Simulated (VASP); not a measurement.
# Hf2Sc (P6_3/mmc) in VASP: single point with PBE

Aim: the single point of Hf2Sc with PBE.

Everything below comes from runs of VASP 6.6.1. Logs are shortened: lines on timing, memory, paths and dates and some standing lists are left out, and cuts for length are marked.

### 1 The cell of the first run

Symmetry: P6_3/mmc, No. 194, hexagonal system. Conventional cell: a = 3.194 Å, b = 3.194 Å, c = 12.424 Å, α = 90.00°, β = 90.00°, γ = 120.00°. Within 3.2 Å of Hf (site symmetry 3m) lie 3 Sc at 2.39 Å and 7 Hf at 3.04 to 3.19 Å. Sc (site symmetry -6m2) has 6 Hf at 2.39 Å and 6 Sc at 3.19 Å within 3.2 Å.

### 2 Single point, PBE

Input file INCAR:

```
PREC = Accurate
ENCUT = 500
EDIFF = 1E-6
ISMEAR = 0
SIGMA = 0.1
LREAL = F
LASPH = T
NELM = 120
ALGO = Normal
ISIF = 2
LWAVE = F
LCHARG = F
GGA = PE
NBANDS = 40
GGA_COMPAT = F
```

Input file KPOINTS:

```
regular mesh
0
Gamma
  6 6 2
```

Input file POSCAR:

```
Hf2Sc
1.0
    3.1942696749      0.0000000000      0.0000000000
   -1.5971348375      2.7663186850      0.0000000000
    0.0000000000      0.0000000000     12.4243991630
Hf Sc
4 2
Direct
    0.3333333333      0.6666666667      0.6275000000
    0.6666666667      0.3333333333      0.1275000000
    0.3333333333      0.6666666667      0.8725000000
    0.6666666667      0.3333333333      0.3725000000
    0.3333333333      0.6666666667      0.2500000000
    0.6666666667      0.3333333333      0.7500000000
```

Potentials or basis: VASP PAW PBE potentials, release 64 (Hf_pv, Sc_sv).

Launch:

```sh
$ cat potpaw_PBE.64/Hf_pv/POTCAR potpaw_PBE.64/Sc_sv/POTCAR > POTCAR
$ mpirun -np 1 vasp_std > vasp.out
```

OUTCAR:

```text
PREC = Accurate
   ENCUT = 500
   EDIFF = 1E-6
   ISMEAR = 0
   LREAL = F
   LASPH = T
   NELM = 120
   ISIF = 2
   GGA = PE

 ion  position               nearest neighbor table
   1  0.333  0.667  0.627-   6 2.39   6 2.39   6 2.39   3 3.04   4 3.67   4 3.67   4 3.67
   2  0.667  0.333  0.127-   5 2.39   5 2.39   5 2.39   4 3.04   3 3.67   3 3.67   3 3.67
   3  0.333  0.667  0.873-   6 2.39   6 2.39   6 2.39   1 3.04   2 3.67   2 3.67   2 3.67
   4  0.667  0.333  0.373-   5 2.39   5 2.39   5 2.39   2 3.04   1 3.67   1 3.67   1 3.67
   5  0.333  0.667  0.250-   2 2.39   4 2.39   2 2.39   4 2.39   2 2.39   4 2.39
   6  0.667  0.333  0.750-   1 2.39   3 2.39   1 2.39   3 2.39   1 2.39   3 2.39

  LATTYP: Found a hexagonal cell.
 ALAT       =     3.1942696749
 C/A-ratio  =     3.8895899306

  Lattice vectors:

 A1 = (   3.1942696749,   0.0000000000,   0.0000000000)
 A2 = (  -1.5971348375,   2.7663186850,   0.0000000000)
 A3 = (   0.0000000000,   0.0000000000,  12.4243991630)

Analysis of symmetry for initial positions (statically):
=====================================================================
 Subroutine PRICEL returns:
 Original cell was already a primitive cell.

 Routine SETGRP: Setting up the symmetry group for a
 hexagonal supercell.

 Subroutine GETGRP returns: Found 24 space group operations
 (whereof 12 operations were pure point group operations)
 out of a pool of 24 trial point group operations.

The static configuration has the point symmetry D_3d.
 The point group associated with its full space group is D_6h.

Analysis of symmetry for dynamics (positions and initial velocities):
=====================================================================
 Subroutine PRICEL returns:
 Original cell was already a primitive cell.

 Routine SETGRP: Setting up the symmetry group for a
 hexagonal supercell.

 Subroutine GETGRP returns: Found 24 space group operations
 (whereof 12 operations were pure point group operations)
 out of a pool of 24 trial point group operations.

The dynamic configuration has the point symmetry D_3d.
 The point group associated with its full space group is D_6h.

 Subroutine INISYM returns: Found 24 space group operations
 (whereof 12 operations are pure point group operations),
 and found     1 'primitive' translations

----------------------------------------------------------------------------------------

                                     Primitive cell

  volume of cell :     109.7866

  direct lattice vectors                    reciprocal lattice vectors
     3.194269675  0.000000000  0.000000000     0.313060606  0.180745625  0.000000000
    -1.597134838  2.766318685  0.000000000     0.000000000  0.361491250  0.000000000
     0.000000000  0.000000000 12.424399163     0.000000000  0.000000000  0.080486789

  length of vectors
     3.194269675  3.194269675 12.424399163     0.361491250  0.361491250  0.080486789

  position of ions in fractional coordinates (direct lattice)
     0.333333333  0.666666667  0.627500000
     0.666666667  0.333333333  0.127500000
     0.333333333  0.666666667  0.872500000
     0.666666667  0.333333333  0.372500000
     0.333333333  0.666666667  0.250000000
     0.666666667  0.333333333  0.750000000

  ion indices of the primitive-cell ions
   primitive index   ion index
                 1           1
                 2           2
                 3           3
                 4           4
                 5           5
                 6           6

----------------------------------------------------------------------------------------

 KPOINTS: regular mesh

Automatic generation of k-mesh.
 Grid dimensions read from file:
 generate k-points for:    6    6    2

 Generating k-lattice:

  Cartesian coordinates                     Fractional coordinates (reciprocal lattice)
     0.052176768  0.030124271  0.000000000     0.166666667 -0.000000000  0.000000000
     0.000000000  0.060248542  0.000000000     0.000000000  0.166666667  0.000000000
     0.000000000  0.000000000  0.040243395     0.000000000  0.000000000  0.500000000

  Length of vectors
     0.060248542  0.060248542  0.040243395

  Shift w.r.t. Gamma in fractional coordinates (k-lattice)
     0.000000000  0.000000000  0.000000000

 Subroutine IBZKPT returns following result:
 ===========================================

 Found     14 irreducible k-points:

 Following reciprocal coordinates:
            Coordinates               Weight
  0.000000  0.000000  0.000000      1.000000
  0.166667  0.000000  0.000000      6.000000
  0.333333  0.000000  0.000000      6.000000
  0.500000  0.000000  0.000000      3.000000
  0.166667  0.166667  0.000000      6.000000
  0.333333  0.166667  0.000000     12.000000
  0.333333  0.333333  0.000000      2.000000
  0.000000  0.000000  0.500000      1.000000
  0.166667  0.000000  0.500000      6.000000
  0.333333  0.000000  0.500000      6.000000
  0.500000  0.000000  0.500000      3.000000
  0.166667  0.166667  0.500000      6.000000
  0.333333  0.166667  0.500000     12.000000
  0.333333  0.333333  0.500000      2.000000
   k-points           NKPTS =     14   k-points in BZ     NKDIM =     14   number of bands    NBANDS=     40
   number of dos      NEDOS =    301   number of ions     NIONS =      6
   total plane-waves  NPLWV =  55296
   dimension x,y,z NGX =    24 NGY =   24 NGZ =   96
   dimension x,y,z NGXF=    48 NGYF=   48 NGZF=  192
   ions per type =               4   2
   NGX,Y,Z   is equivalent  to a cutoff of  12.49, 12.49, 12.85 a.u.
   NGXF,Y,Z  is equivalent  to a cutoff of  24.98, 24.98, 25.69 a.u.
 SYSTEM =  unknown system
   PREC   = accura    normal or accurate (medium, high low for compatibility)
   ISTART =      0    job   : 0-new  1-cont  2-samecut
   ICHARG =      2    charge: 1-file 2-atom 10-const
   ISPIN  =      1    spin polarized calculation?
   LNONCOLLINEAR =      F non collinear calculations
   LSORBIT =      F    spin-orbit coupling
   LASPH  =      T    aspherical Exc in radial PAW
   ENCUT  =  500.0 eV  36.75 Ry    6.06 a.u.   5.82  5.82 22.65*2*pi/ulx,y,z
   NELM   =    120;   NELMIN=  2; NELMDL= -5     # of ELM steps
   EDIFF  = 0.1E-05   stopping-criterion for ELM
   LREAL  =      F    real-space projection
   EDIFFG = 0.1E-04   stopping-criterion for IOM
   NSW    =      0    number of steps for IOM
   IBRION =     -1    ionic relax: 0-MD 1-quasi-New 2-CG
   NFREE  =      0    steps in history (QN), initial steepest desc. (CG)
   ISIF   =      2    stress and relaxation
   ISYM   =      2    0-nonsym 1-usesym 2-fastsym
   POTIM  = 0.5000    time-step for ionic-motion
   TEBEG  =    0.0;   TEEND  =   0.0 temperature during run
   PSTRESS=    0.0 pullay stress
   NELECT =      62.0000    total number of electrons
   NUPDOWN=      -1.0000    fix difference up-down
   EMIN   =  10.00;   EMAX   =-10.00  energy-range for DOS
   EFERMI =   0.00;   METHOD = LEGACY
   ISMEAR =     0;   SIGMA  =   0.10  broadening in eV -4-tet -1-fermi 0-gaus
   EFERMI_NEDOS =   21; number of points for ismear=-14 and -15
   IALGO  =     38    algorithm
   IMIX   =      4    mixing-type and parameters
     AMIX     =   0.40;   BMIX     =  1.00
     AMIX_MAG =   1.60;   BMIX_MAG =  1.00
  volume/ion in A,a.u.               =      18.30       123.48
  Fermi-wavevector in a.u.,A,eV,Ry     =   1.353180  2.557140 24.913586  1.831097
  Thomas-Fermi vector in A             =   2.480457
   LORBIT       =      0    0 simple, 1 ext, 2 COOP (PROOUT), +10 PAW based schemes
   GGA     = PE    functional components
   LHFCALC =     F    Hartree Fock is set to
   AEXX    =    0.0000 exact exchange contribution
   IVDW    =     0    specifies the selected vdW correction
   LEPSILON=     F    determine dielectric tensor
   LRPA    =     F    only Hartree local field effects (RPA)
 non-spin polarized calculation
 Gauss-broadening in eV      SIGMA  =   0.10
  energy-cutoff  :      500.00
  volume of cell :      109.79
 maximum number of plane-waves:      2804
 NGX is ok and might be reduce to    24

 number of electron      61.9999996 magnetization

 Free energy of the ion-electron system (eV)
  ---------------------------------------------------
  ext. energy  EPLUGINS =         0.00000000
  ---------------------------------------------------
  free energy    TOTEN  =       -39.08474901 eV

  energy without entropy =      -39.05670940  energy(sigma->0) =      -39.07072920

 E-fermi :   5.6153     XC(G=0): -11.6776

 val. band max:        5.6139755027   @ k =   0.0000   0.0000   0.0000
 cond. band min:       5.6297114850   @ k =   0.1667   0.0000   0.0000
 fundamental gap:      0.0157359823
 Fermi energy:         5.6152888699

 k-point     1 :       0.0000    0.0000    0.0000
  band No.  band energies     occupation
      1     -41.9520      2.00000
      2     -41.9519      2.00000
      3     -25.0386      2.00000
      4     -25.0101      2.00000
      5     -24.9500      2.00000
      6     -24.9142      2.00000
[... 32 lines left out ...]
     39       7.6718      0.00000
     40       7.6718      0.00000

 k-point     2 :       0.1667    0.0000    0.0000
  band No.  band energies     occupation
      1     -41.9381      2.00000
      2     -41.9381      2.00000
      3     -25.1445      2.00000
      4     -25.0615      2.00000
      5     -25.0147      2.00000
      6     -24.9712      2.00000
[... 32 lines left out ...]
     39       8.0644      0.00000
     40       8.0778      0.00000

 k-point     3 :       0.3333    0.0000    0.0000
  band No.  band energies     occupation
      1     -41.9103      2.00000
      2     -41.9103      2.00000
      3     -25.3604      2.00000
      4     -25.2998      2.00000
      5     -25.2278      2.00000
      6     -25.2075      2.00000
[... 32 lines left out ...]
     39       9.2239      0.00000
     40       9.2454      0.00000

 k-point     4 :       0.5000    0.0000    0.0000
  band No.  band energies     occupation
      1     -41.8963      2.00000
      2     -41.8963      2.00000
      3     -25.4501      2.00000
      4     -25.4040      2.00000
      5     -25.3981      2.00000
      6     -25.3806      2.00000
[... 32 lines left out ...]
     39       9.9423      0.00000
     40      10.1106      0.00000
[... 342 lines left out ...]
     39       8.5569      0.00000
     40       8.5570      0.00000

 k-point    13 :       0.3333    0.1667    0.5000
  band No.  band energies     occupation
      1     -41.8962      2.00000
      2     -41.8962      2.00000
      3     -25.3825      2.00000
      4     -25.3825      2.00000
      5     -25.3007      2.00000
      6     -25.3007      2.00000
[... 32 lines left out ...]
     39       9.1585      0.00000
     40       9.1587      0.00000

 k-point    14 :       0.3333    0.3333    0.5000
  band No.  band energies     occupation
      1     -41.8891      2.00000
      2     -41.8891      2.00000
      3     -25.3781      2.00000
      4     -25.3781      2.00000
      5     -25.2606      2.00000
      6     -25.2606      2.00000
[... 32 lines left out ...]
     39       8.7087      0.00000
     40       8.7087      0.00000

------------------------ aborting loop because EDIFF is reached ----------------------------------------

  FORCE on cell =-STRESS in cart. coord.  units (eV):
  Direction    XX          YY          ZZ          XY          YZ          ZX
  --------------------------------------------------------------------------------------
  -------------------------------------------------------------------------------------
  Total       27.6901807     27.6901807     32.5647413     -0.0000000      0.0000000      0.0000000
  in kB      404.0984528    404.0984528    475.2356703     -0.0000000      0.0000000      0.0000000
  external PRESSURE =     427.8108586 kB  Pullay stress =       0.0000000 kB

 VOLUME and BASIS-vectors are now :
 -----------------------------------------------------------------------------
  energy-cutoff  :      500.00
  volume of cell :      109.79
      direct lattice vectors                 reciprocal lattice vectors
     3.194269675  0.000000000  0.000000000     0.313060606  0.180745625  0.000000000
    -1.597134838  2.766318685  0.000000000     0.000000000  0.361491250  0.000000000
     0.000000000  0.000000000 12.424399163     0.000000000  0.000000000  0.080486789

 POSITION                                       TOTAL-FORCE (eV/Angst)
 -----------------------------------------------------------------------------------
     -0.00000      1.84421      7.79631         0.000000     -0.000000     -7.317288
      1.59713      0.92211      1.58411        -0.000000     -0.000000     -7.317288
     -0.00000      1.84421     10.84029         0.000000      0.000000      7.317288
      1.59713      0.92211      4.62809        -0.000000      0.000000      7.317288
     -0.00000      1.84421      3.10610        -0.000000      0.000000      0.000000
      1.59713      0.92211      9.31830         0.000000     -0.000000      0.000000
 -----------------------------------------------------------------------------------
    total drift:                                0.000000     -0.000000      0.000000

  FREE ENERGIE OF THE ION-ELECTRON SYSTEM (eV)
  ---------------------------------------------------
  free  energy   TOTEN  =       -39.0847490077 eV

  energy  without entropy=      -39.0567093953  energy(sigma->0) =      -39.07072920
```

Run time: 94 s. Hardware: 1 thread of Intel Xeon (Emerald Rapids), shared host; peak memory 0.24 GiB.

What came out:

| Quantity | Value |
| --- | --- |
| Free energy | -39.0847 eV |
| Pressure | 42.8 GPa |
| Largest force | 7.317 eV/Å |
| Band gap on the k mesh | zero (bands 31 and 32 overlap by 1.24 eV) |

Forces on the atoms (eV/Å):
```
Hf   0.000  0.000 -7.317
Hf   0.000  0.000 -7.317
Hf   0.000  0.000  7.317
Hf   0.000  0.000  7.317
Sc   0.000  0.000  0.000
Sc   0.000  0.000  0.000
```

Levels at points of the mesh, in eV from the Fermi level:
```tsv
k point	band 27	band 28	band 29	band 30	band 31	band 32	band 33	band 34
(0.00, 0.00, 0.00)	-0.84	-0.84	-0.73	-0.73	-0.67	-0.67	-0.53	-0.53
(0.50, 0.00, 0.00)	-0.90	-0.57	-0.11	0.23	0.45	0.71	0.71	1.48
(0.00, 0.00, 0.50)	-0.78	-0.78	-0.78	-0.78	-0.60	-0.60	-0.60	-0.60
(0.50, 0.00, 0.50)	-0.66	-0.66	-0.16	-0.16	0.56	0.56	1.19	1.19
```

Caveat: the k points lie up to 0.38 Å⁻¹ apart, too coarse for converged energies and pressures of a metal; spin-orbit coupling is left out, which moves the levels of the heavy elements; forces of over 1 eV/Å act on the atoms, so gaps and moduli don't describe the material at rest.
